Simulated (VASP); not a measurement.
# Sb2S5 (Pmmm) in VASP: single point with PBE

Aim: the single point of Sb2S5 with PBE.

Everything below comes from runs of VASP 6.6.1. Logs are shortened: lines on timing, memory, paths and dates and some standing lists are left out, and cuts for length are marked.

### Step 1. The cell of the first run

It takes space group Pmmm (No. 47, orthorhombic). The conventional cell has a = 5.190 Å, b = 5.207 Å, c = 7.601 Å, α = 90.00°, β = 90.00°, γ = 90.00°. Sb (site symmetry mmm) has 6 S at 2.60 to 2.81 Å within 3.4 Å. Sb (site symmetry mmm) has 6 S at 2.60 to 2.73 Å within 3.4 Å. Within 2.9 Å of S (site symmetry mm2) lie 1 S at 2.14 Å and 3 Sb at 2.73 to 2.81 Å. Within 3.4 Å of S (site symmetry mmm) lie 2 Sb at 2.60 Å. Within 3.4 Å of S (site symmetry mmm) lie 2 Sb at 2.60 Å. Within 3.4 Å of S (site symmetry mmm) lie 2 Sb at 2.60 Å.

The cell was generated, and may not be a known phase.

### Step 2. Single point, PBE

INCAR

```
SYSTEM = Sb2S5
PREC = Accurate
ENCUT = 500
EDIFF = 1E-6
ISMEAR = 0
SIGMA = 0.15
LREAL = .False.
LASPH = .True.
NELM = 120
ALGO = Normal
ISIF = 2
LWAVE = .False.
LCHARG = .False.
GGA = PE
NBANDS = 29
GGA_COMPAT = .False.
```

KPOINTS

```
regular mesh
0
Gamma
  3 3 2
  0 0 0
```

POSCAR

```
Sb2S5
1.0
    5.2065236969      0.0000000000      0.0000000000
    0.0000000000      5.1901331476      0.0000000000
    0.0000000000      0.0000000000      7.6008753736
Sb S
2 5
Direct
    0.5000000000      0.0000000000      0.5000000000
    0.0000000000      0.0000000000      0.0000000000
    0.0000000000      0.0000000000      0.3594676826
    0.0000000000      0.0000000000      0.6405323174
    0.5000000000      0.5000000000      0.5000000000
    0.5000000000      0.0000000000      0.0000000000
    0.0000000000      0.5000000000      0.0000000000
```

Potentials or basis: VASP PAW PBE potentials, release 64 (Sb, S).

Command:

```console
$ cat potpaw_PBE.64/Sb/POTCAR potpaw_PBE.64/S/POTCAR > POTCAR
$ mpirun -np 1 vasp_std > vasp.out
```

OUTCAR:

```text
SYSTEM = Sb2S5
   PREC = Accurate
   ENCUT = 500
   EDIFF = 1E-6
   ISMEAR = 0
   LREAL = .False.
   LASPH = .True.
   NELM = 120
   ISIF = 2
   GGA = PE

 ion  position               nearest neighbor table
   1  0.500  0.000  0.500-   5 2.60   5 2.60   3 2.81   4 2.81   3 2.81   4 2.81
   2  0.000  0.000  0.000-   7 2.60   7 2.60   6 2.60   6 2.60   3 2.73   4 2.73
   3  0.000  0.000  0.359-   4 2.14   2 2.73   1 2.81   1 2.81
   4  0.000  0.000  0.641-   3 2.14   2 2.73   1 2.81   1 2.81
   5  0.500  0.500  0.500-   1 2.60   1 2.60
   6  0.500  0.000  0.000-   2 2.60   2 2.60
   7  0.000  0.500  0.000-   2 2.60   2 2.60

  LATTYP: Found a simple orthorhombic cell.
 ALAT       =     5.1901331476
 B/A-ratio  =     1.0031580210
 C/A-ratio  =     1.4644856225

  Lattice vectors:

 A1 = (   0.0000000000,  -5.1901331476,   0.0000000000)
 A2 = (   5.2065236969,   0.0000000000,   0.0000000000)
 A3 = (   0.0000000000,   0.0000000000,   7.6008753736)

Analysis of symmetry for initial positions (statically):
=====================================================================
 Subroutine PRICEL returns:
 Original cell was already a primitive cell.

 Routine SETGRP: Setting up the symmetry group for a
 simple orthorhombic supercell.

 Subroutine GETGRP returns: Found  8 space group operations
 (whereof  8 operations were pure point group operations)
 out of a pool of  8 trial point group operations.

The static configuration has the point symmetry D_2h.

Analysis of symmetry for dynamics (positions and initial velocities):
=====================================================================
 Subroutine PRICEL returns:
 Original cell was already a primitive cell.

 Routine SETGRP: Setting up the symmetry group for a
 simple orthorhombic supercell.

 Subroutine GETGRP returns: Found  8 space group operations
 (whereof  8 operations were pure point group operations)
 out of a pool of  8 trial point group operations.

The dynamic configuration has the point symmetry D_2h.

 Subroutine INISYM returns: Found  8 space group operations
 (whereof  8 operations are pure point group operations),
 and found     1 'primitive' translations

----------------------------------------------------------------------------------------

[... 86 lines left out ...]
   LREAL  =      F    real-space projection
   EDIFFG = 0.1E-04   stopping-criterion for IOM
   NSW    =      0    number of steps for IOM
   IBRION =     -1    ionic relax: 0-MD 1-quasi-New 2-CG
   NFREE  =      0    steps in history (QN), initial steepest desc. (CG)
   ISIF   =      2    stress and relaxation
   ISYM   =      2    0-nonsym 1-usesym 2-fastsym
   POTIM  = 0.5000    time-step for ionic-motion
   TEBEG  =    0.0;   TEEND  =   0.0 temperature during run
   PSTRESS=    0.0 pullay stress
   NELECT =      40.0000    total number of electrons
   NUPDOWN=      -1.0000    fix difference up-down
   EMIN   =  10.00;   EMAX   =-10.00  energy-range for DOS
   EFERMI =   0.00;   METHOD = LEGACY
   ISMEAR =     0;   SIGMA  =   0.15  broadening in eV -4-tet -1-fermi 0-gaus
   EFERMI_NEDOS =   21; number of points for ismear=-14 and -15
   IALGO  =     38    algorithm
   IMIX   =      4    mixing-type and parameters
     AMIX     =   0.40;   BMIX     =  1.00
     AMIX_MAG =   1.60;   BMIX_MAG =  1.00
  volume/ion in A,a.u.               =      29.34       198.01
  Fermi-wavevector in a.u.,A,eV,Ry     =   0.948924  1.793207 12.251462  0.900457
  Thomas-Fermi vector in A             =   2.077159
   LORBIT       =      0    0 simple, 1 ext, 2 COOP (PROOUT), +10 PAW based schemes
   GGA     = PE    functional components
   LHFCALC =     F    Hartree Fock is set to
   AEXX    =    0.0000 exact exchange contribution
   IVDW    =     0    specifies the selected vdW correction
   LEPSILON=     F    determine dielectric tensor
   LRPA    =     F    only Hartree local field effects (RPA)
 non-spin polarized calculation
 Gauss-broadening in eV      SIGMA  =   0.15
  energy-cutoff  :      500.00
  volume of cell :      205.40
 maximum number of plane-waves:      5243
 NGX is ok and might be reduce to    40
   NGX = 19   NGY = 19   NGZ = 27

 number of electron      40.0000000 magnetization

 Free energy of the ion-electron system (eV)
  ---------------------------------------------------
  ext. energy  EPLUGINS =         0.00000000
  ---------------------------------------------------
  free energy    TOTEN  =       -25.99981060 eV

  energy without entropy =      -25.88889062  energy(sigma->0) =      -25.94435061

 E-fermi :   2.1146     XC(G=0):  -8.2641

 val. band max:        2.0872691806   @ k =   0.3333   0.0000   0.5000
 cond. band min:       2.1818414474   @ k =   0.0000   0.3333   0.5000
 fundamental gap:      0.0945722668
 Fermi energy:         2.1146387881

 k-point     1 :       0.0000    0.0000    0.0000
  band No.  band energies     occupation
      1     -12.5372      2.00000
      2     -10.4721      2.00000
      3      -9.2067      2.00000
      4      -8.8087      2.00000
      5      -8.7340      2.00000
      6      -4.8854      2.00000
[... 245 lines left out ...]
     28       7.0175      0.00000
     29       8.8369      0.00000

------------------------ aborting loop because EDIFF is reached ----------------------------------------

  FORCE on cell =-STRESS in cart. coord.  units (eV):
  Direction    XX          YY          ZZ          XY          YZ          ZX
  --------------------------------------------------------------------------------------
  -------------------------------------------------------------------------------------
  Total       -0.6709354     -1.0533862      0.1811734      0.0000000      0.0000000      0.0000000
  in kB       -5.2336099     -8.2169047      1.4132375      0.0000000      0.0000000      0.0000000
  external PRESSURE =      -4.0124257 kB  Pullay stress =       0.0000000 kB

 VOLUME and BASIS-vectors are now :
 -----------------------------------------------------------------------------
  energy-cutoff  :      500.00
  volume of cell :      205.40
      direct lattice vectors                 reciprocal lattice vectors
     5.206523697  0.000000000  0.000000000     0.192066734  0.000000000  0.000000000
     0.000000000  5.190133148  0.000000000     0.000000000  0.192673284  0.000000000
     0.000000000  0.000000000  7.600875374     0.000000000  0.000000000  0.131563794

 POSITION                                       TOTAL-FORCE (eV/Angst)
 -----------------------------------------------------------------------------------
      2.60326      0.00000      3.80044         0.000000     -0.000000      0.000000
      0.00000      0.00000      0.00000         0.000000     -0.000000      0.000000
      0.00000      0.00000      2.73227        -0.000000     -0.000000      0.110930
      0.00000      0.00000      4.86861        -0.000000      0.000000     -0.110930
      2.60326      2.59507      3.80044         0.000000     -0.000000      0.000000
      2.60326      0.00000      0.00000         0.000000     -0.000000      0.000000
      0.00000      2.59507      0.00000         0.000000     -0.000000      0.000000
 -----------------------------------------------------------------------------------
    total drift:                                0.000000      0.000000      0.000000

  FREE ENERGIE OF THE ION-ELECTRON SYSTEM (eV)
  ---------------------------------------------------
  free  energy   TOTEN  =       -25.9998105980 eV

  energy  without entropy=      -25.8888906204  energy(sigma->0) =      -25.94435061
```

Run time: 60 s. Hardware: 1 thread of Intel Xeon 8481C, shared host; peak memory 0.29 GiB.

What came out:

| Item | Value |
| --- | --- |
| Free energy | -25.9998 eV |
| Pressure | -0.4 GPa |
| Largest force | 0.111 eV/Å |
| Band gap on the k mesh | zero (bands 20 and 21 overlap by 0.21 eV) |

Forces on the atoms (eV/Å):
```
Sb   0.000  0.000  0.000
Sb   0.000  0.000  0.000
S    0.000  0.000  0.111
S    0.000  0.000 -0.111
S    0.000  0.000  0.000
S    0.000  0.000  0.000
S    0.000  0.000  0.000
```

Stress tensor (GPa, compression positive):
```
-0.52  0.00  0.00
 0.00 -0.82  0.00
 0.00  0.00  0.14
```

Caveat: the k points lie up to 0.41 Å⁻¹ apart; semilocal functionals underestimate gaps, and a narrow one can read as zero; spin-orbit coupling is left out, which moves the levels of the heavy elements.

The gap in the log of VASP goes by the Fermi energy; the results here count the filled bands.